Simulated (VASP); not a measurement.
# La (Im-3m) in VASP: a series of runs, part 2 of 2

VASP 6.6.1. Earlier steps stand in the parts before.

**3. Single point, rpbe exchange, lyp correlation, non-collinear spin, typed start (42.62 Å³/atom)**

This run uses another cell than the first one, of 42.62 Å³/atom.

The input, INCAR:

```
SYSTEM = La
  PREC = Accurate
  ENCUT = 500
  EDIFF = 1E-6
  ISMEAR = 1
  SIGMA = 0.05
  LREAL = .False.
  LASPH = .True.
  NELM = 200
  ALGO = Normal
  ISIF = 2
  LWAVE = .False.
  LCHARG = .False.
  LNONCOLLINEAR = .True.
  MAGMOM = 0.053 -0.053 -0.454
  LORBIT = 11
  LMAXMIX = 6
  GGA = LIBXC
  LIBXC1 = GGA_X_RPBE
  LIBXC2 = GGA_C_LYP
  NBANDS = 22
  GGA_COMPAT = .False.
```

The input, KPOINTS:

```
regular mesh
0
Gamma
  7 7 7
  0 0 0
```

The input, POSCAR:

```
La
1.0
   -2.2004403231      2.2004403231      2.2004403231
    2.2004403231     -2.2004403231      2.2004403231
    2.2004403231      2.2004403231     -2.2004403231
La
1
Direct
    0.0000000000      0.0000000000      0.0000000000
```

Potentials or basis: VASP PAW PBE potentials, release 64 (La).

Run with:

```console
cat potpaw_PBE.64/La/POTCAR > POTCAR
mpirun -np 1 vasp_ncl > vasp.out
```

OUTCAR:

```text
SYSTEM = La
   PREC = Accurate
   ENCUT = 500
   EDIFF = 1E-6
   ISMEAR = 1
   LREAL = .False.
   LASPH = .True.
   NELM = 200
   ISIF = 2
   LNONCOLLINEAR = .True.
   LORBIT = 11
   GGA = LIBXC

 ion  position               nearest neighbor table
   1  0.000  0.000  0.000-

  LATTYP: Found a body centered cubic cell.
 ALAT       =     4.4008806462

  Lattice vectors:

 A1 = (  -2.2004403231,   2.2004403231,   2.2004403231)
 A2 = (   2.2004403231,  -2.2004403231,   2.2004403231)
 A3 = (   2.2004403231,   2.2004403231,  -2.2004403231)

Analysis of symmetry for initial positions (statically):
=====================================================================
 Subroutine PRICEL returns:
 Original cell was already a primitive cell.

 Routine SETGRP: Setting up the symmetry group for a
 body centered cubic supercell.

 Subroutine GETGRP returns: Found 48 space group operations
 (whereof 48 operations were pure point group operations)
 out of a pool of 48 trial point group operations.

[... 179 lines left out ...]

 k-point     1 :       0.0000    0.0000    0.0000
  band No.  band energies     occupation
      1     -26.0788      1.00000
      2     -25.9701      1.00000
      3      -9.2207      1.00000
      4      -9.2207      1.00000
      5      -9.2207      1.00000
      6      -9.0824      1.00000
[... 589 lines left out ...]
     21       8.7594      0.00000
     22       8.7928      0.00000

 [... further k-points ...]
[... 5 lines left out ...]
  --------------------------------------------------------------------------------------
  -------------------------------------------------------------------------------------
  Total       -0.0025348     -0.0025375     -0.0025325     -0.0000132     -0.0000240     -0.0000094
  in kB       -0.0952924     -0.0953952     -0.0952086     -0.0004968     -0.0009015     -0.0003544
  external PRESSURE =      -0.0952988 kB  Pullay stress =       0.0000000 kB

 VOLUME and BASIS-vectors are now :
 -----------------------------------------------------------------------------
  energy-cutoff  :      500.00
  volume of cell :       42.62
      direct lattice vectors                 reciprocal lattice vectors
    -2.200440323  2.200440323  2.200440323     0.000000000  0.227227248  0.227227248
     2.200440323 -2.200440323  2.200440323     0.227227248  0.000000000  0.227227248
     2.200440323  2.200440323 -2.200440323     0.227227248  0.227227248  0.000000000

 POSITION                                       TOTAL-FORCE (eV/Angst)
 -----------------------------------------------------------------------------------
      0.00000      0.00000      0.00000        -0.000000      0.000000      0.000000
 -----------------------------------------------------------------------------------
    total drift:                               -0.000000     -0.000000     -0.000000

  FREE ENERGIE OF THE ION-ELECTRON SYSTEM (eV)
  ---------------------------------------------------
  free  energy   TOTEN  =        -3.5459631374 eV

  energy  without entropy=       -3.5453462233  energy(sigma->0) =       -3.54575750

 total charge

# of ion       s       p       d       f       tot
--------------------------------------------------
    1        2.051   5.587   0.812   0.080   8.530

 magnetization (x)

# of ion       s       p       d       f       tot
--------------------------------------------------
    1       -0.000   0.001   0.033   0.005   0.040

 magnetization (y)

# of ion       s       p       d       f       tot
--------------------------------------------------
    1        0.000  -0.001  -0.022  -0.003  -0.027

 magnetization (z)

# of ion       s       p       d       f       tot
--------------------------------------------------
    1        0.000  -0.008  -0.190  -0.028  -0.226
```

stdout:

```text
POSCAR found type information on POSCAR La
 POSCAR found :  1 types and       1 ions
 scaLAPACK will be used
 -----------------------------------------------------------------------------
|                                                                             |
|                                                                             |
|     You enforced a specific xc type in the INCAR file but a different       |
|     I HOPE YOU KNOW WHAT YOU ARE DOING!                                     |
|                                                                             |
 -----------------------------------------------------------------------------

 LDA part: xc-table for (None,None), standard interpolation
 POSCAR, INCAR and KPOINTS ok, starting setup
 FFT: planning ... GRIDC
 FFT: planning ... GRID_SOFT
 FFT: planning ... GRID
 WAVECAR not read
 entering main loop
```

Run time: 9.3 min. Hardware: 1 thread of Intel Xeon Platinum 8488C (Sapphire Rapids), shared host; peak memory 0.41 GiB.

What came out:

```yaml
Free_energy: -3.5460 eV
Pressure: 0.0 GPa
Band_gap_on_the_k_mesh: zero (bands 11 and 12 overlap by 2.29 eV)
Net_moment: 0.51 μB per cell
Valence_electrons_inside_the_program's_atomic_spheres: La 8.53
```

Moments on the atoms (μB; x, y, z):
```
La   0.04 -0.03 -0.23
```

Caveat: the PAW data sets were made with another functional, which shifts forces and pressure a little; spin-orbit coupling is left out, which moves the levels of the heavy elements.

**4. Single point, r2SCAN50**

This run uses another cell than the first one, of 39.85 Å³/atom.

The input, POSCAR:

```
La
1.0
   -2.1517794217      2.1517794217      2.1517794217
    2.1517794217     -2.1517794217      2.1517794217
    2.1517794217      2.1517794217     -2.1517794217
La
1
Direct
    0.0000000000      0.0000000000      0.0000000000
```

The input, INCAR.step1:

```
SYSTEM = La
PREC     = Accurate       ! precision mode
ENCUT    = 520            ! plane-wave cutoff, eV
EDIFF    = 1E-5           ! SCF threshold, eV
ISMEAR   = 0              ! smearing method
SIGMA    = 0.025          ! smearing width, eV
LREAL    = .False.        ! projectors in reciprocal space
LASPH    = .True.         ! aspherical terms in the spheres
NELM     = 100            ! most SCF steps
ALGO     = Normal         ! electronic algorithm
ISIF     = 2              ! what is computed and relaxed
LWAVE    = .True.         ! write WAVECAR
LCHARG   = .False.        ! write CHGCAR
NBANDS   = 12             ! bands
GGA      = PE             ! functional
```

The input, INCAR.step2:

```
SYSTEM = La
PREC     = Accurate       ! precision mode
ENCUT    = 520            ! plane-wave cutoff, eV
EDIFF    = 1E-6           ! SCF threshold, eV
ISMEAR   = 0              ! smearing method
SIGMA    = 0.025          ! smearing width, eV
LREAL    = .False.        ! projectors in reciprocal space
LASPH    = .True.         ! aspherical terms in the spheres
NELM     = 100            ! most SCF steps
ALGO     = Normal         ! electronic algorithm
ISIF     = 2              ! what is computed and relaxed
LWAVE    = .False.        ! write WAVECAR
LCHARG   = .False.        ! write CHGCAR
METAGGA  = R2SCAN         ! meta-GGA
LHFCALC  = .True.         ! exact exchange
AEXX     = 0.5            ! exact-exchange fraction
LMIXTAU  = .True.       
PRECFOCK = Normal       
NBANDS   = 12             ! bands
ISTART   = 1
```

The input, KPOINTS:

```
regular mesh
0
Gamma
  6 6 6
  0 0 0
```

Run with:

```console
cat potpaw_PBE.64/La/POTCAR > POTCAR
cp INCAR.step1 INCAR
mpirun -np 1 vasp_std > vasp.out
cp INCAR.step2 INCAR
mpirun -np 1 vasp_std > vasp.out
```

It took 10 min on 1 thread of Intel Xeon 6975P-C (Granite Rapids), shared host; peak memory 0.18 GiB.

The run converged. Its results:

* Free energy: -18.3365 eV
* Pressure: 0.7 GPa
* Band gap on the k mesh: zero (an odd number of electrons rules out a gap without spin polarisation)

Levels at points of the mesh, in eV from the Fermi level:
| k point | band 1 | band 2 | band 3 | band 4 | band 5 | band 6 | band 7 | band 8 | band 9 | band 10 |
| --- | --- | --- | --- | --- | --- | --- | --- | --- | --- | --- |
| (0.00, 0.00, 0.00) | -39.81 | -20.32 | -20.32 | -20.32 | -5.70 | 3.00 | 3.00 | 3.00 | 5.29 | 5.96 |
| (0.50, 0.00, 0.00) | -39.60 | -21.75 | -20.74 | -20.35 | -3.22 | -0.32 | 2.89 | 5.37 | 5.63 | 6.84 |
| (0.50, 0.50, 0.50) | -39.47 | -21.24 | -21.24 | -21.24 | -3.36 | -3.36 | 6.11 | 6.11 | 6.11 | 6.63 |

Caveat: the PAW data sets were made with another functional, which shifts forces and pressure a little; spin-orbit coupling is left out, which moves the levels of the heavy elements.

**5. Single point, r2SCAN50**

This run uses another cell than the first one, of 40.62 Å³/atom.

The input, POSCAR:

```
La
1.0
   -2.1654853927      2.1654853927      2.1654853927
    2.1654853927     -2.1654853927      2.1654853927
    2.1654853927      2.1654853927     -2.1654853927
La
1
Direct
    0.0000000000      0.0000000000      0.0000000000
```

The input, INCAR.step1:

```
ALGO = Normal
EDIFF = 1E-5
ENCUT = 520
GGA = PE
ISIF = 2
ISMEAR = 0
LASPH = True
LCHARG = False
LREAL = False
LWAVE = True
NBANDS = 12
NELM = 60
PREC = Accurate
SIGMA = 0.025
```

The input, INCAR.step2:

```
AEXX = 0.5
ALGO = Normal
EDIFF = 1E-7
ENCUT = 520
ISIF = 2
ISMEAR = 0
ISTART = 1
LASPH = True
LCHARG = False
LHFCALC = True
LMIXTAU = True
LREAL = False
LWAVE = False
METAGGA = R2SCAN
NBANDS = 12
NELM = 60
PREC = Accurate
PRECFOCK = Normal
SIGMA = 0.025
```

The input, KPOINTS:

```
k-points
0
Gamma
  6 6 6
```

Run with:

```console
cat potpaw_PBE.64/La/POTCAR > POTCAR
cp INCAR.step1 INCAR
mpirun -np 1 vasp_std > vasp.out
cp INCAR.step2 INCAR
mpirun -np 1 vasp_std > vasp.out
```

Run time: 12 min. Hardware: 1 thread of Intel Xeon 6975P-C (Granite Rapids), shared host; peak memory 0.18 GiB.

The run converged. Its results:

```
Free energy            : -18.3383 eV
Pressure               : 0.1 GPa
Band gap on the k mesh : zero (an odd number of electrons rules out a gap without spin polarisation)
```

Levels at points of the mesh, in eV from the Fermi level:
```
           k point  band 2  band 3  band 4  band 5  band 6  band 7  band 8  band 9
(0.00, 0.00, 0.00)  -20.41  -20.41  -20.41   -5.72    2.96    2.96    2.96    5.21
(0.50, 0.00, 0.00)  -21.75  -20.80  -20.43   -3.20   -0.30    2.76    5.28    5.60
(0.50, 0.50, 0.50)  -21.27  -21.27  -21.27   -3.30   -3.30    6.03    6.03    6.03
```

Caveat: the PAW data sets were made with another functional, which shifts forces and pressure a little; spin-orbit coupling is left out, which moves the levels of the heavy elements.

**6. Overview**

```tsv
level	spin	fixed moment (μB)	cell	k mesh	cutoff (eV)	smearing	grid for exact exchange (PRECFOCK)	share of exact exchange	gap on the mesh (eV)	pressure (GPa)	moment (μB)
BLYP	collinear, zero start	0.0	a = 3.525 Å, angles 109.5°, 1 atom	9 × 9 × 9	500	fermi-dirac 0.025 eV	-	-	-	5.8	0.00
rpbe exchange, lyp correlation	non-collinear, typed start	-	a = 3.811 Å, angles 109.5°, 1 atom	7 × 7 × 7	500	methfessel-paxton 0.05 eV	-	-	none	0.0	0.51
r2SCAN50	off	-	a = 3.727 Å, angles 109.5°, 1 atom	6 × 6 × 6	520	gaussian 0.025 eV	Normal	0.5	none	0.7	-
r2SCAN50	off	-	a = 3.751 Å, angles 109.5°, 1 atom	6 × 6 × 6	520	gaussian 0.025 eV	Normal	0.5	none	0.1	-
```

Alike in all rows: task single point; potentials or basis VASP PAW PBE potentials, release 64 (La).

Caveats: the PAW data sets were made with another functional, which shifts forces and pressure a little; spin-orbit coupling is left out, which moves the levels of the heavy elements; the cell stands under pressure (at least some runs); the total moment is fixed, so each spin has its own Fermi level (at least some runs).

Absolute energies hang on the potentials; compare differences alone.
